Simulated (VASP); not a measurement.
Be3Cd2O3, 8 atoms in the cell. The structure is trigonal, space group P3m1 (No. 156). The conventional cell has a = 2.778 Å, b = 2.778 Å, c = 18.050 Å, α = 90.00°, β = 90.00°, γ = 120.00°. Within 2.1 Å of Be (site symmetry 3m) lie 3 O at 1.60 Å. Be (site symmetry 3m) has 3 O at 1.60 Å within 2.1 Å. Be (site symmetry 3m) has 3 O at 1.60 Å within 2.1 Å. Within 3.7 Å of Cd (site symmetry 3m) lie 9 Cd at 2.78 to 3.65 Å. Within 3.7 Å of Cd (site symmetry 3m) lie 9 Cd at 2.78 to 3.65 Å. Within 2.1 Å of O (site symmetry 3m) lie 3 Be at 1.60 Å. Within 2.1 Å of O (site symmetry 3m) lie 3 Be at 1.60 Å. O (site symmetry 3m) has 3 Be at 1.60 Å within 2.1 Å. 

```yaml
Program: VASP 6.6.1
Task: relaxation of shape and atoms at fixed volume
Functional: PBE
Potentials_or_basis: VASP PAW PBE potentials, release 64 (Be, Cd, O)
Cutoff: 600 eV
k_mesh: 12 × 12 × 2
Occupations: gaussian, width 0.1 eV
Spin: no spin polarisation
Dipole_correction: no
Further_INCAR_settings: ALGO = Normal; EDIFF = 1e-07; IBRION = 2; EDIFFG = -0.01; NSW = 50; ISIF = 4
```

Potentials or basis: VASP PAW PBE potentials, release 64 (Be, Cd, O).

Run with:

```console
$ cat potpaw_PBE.64/Be/POTCAR potpaw_PBE.64/Cd/POTCAR potpaw_PBE.64/O/POTCAR > POTCAR
$ mpirun -np 1 vasp_std > vasp.out
```

Hardware: 1 thread of Oxide Virtual Turin-like Processor, on a shared host.

Problem. Estimate the wall time of this run.

Solution. It took 25 min on 1 thread of Oxide Virtual Turin-like Processor, on a shared host, peak memory 0.34 GiB. Counts: scf iterations 99, k points 38, ion steps 12.
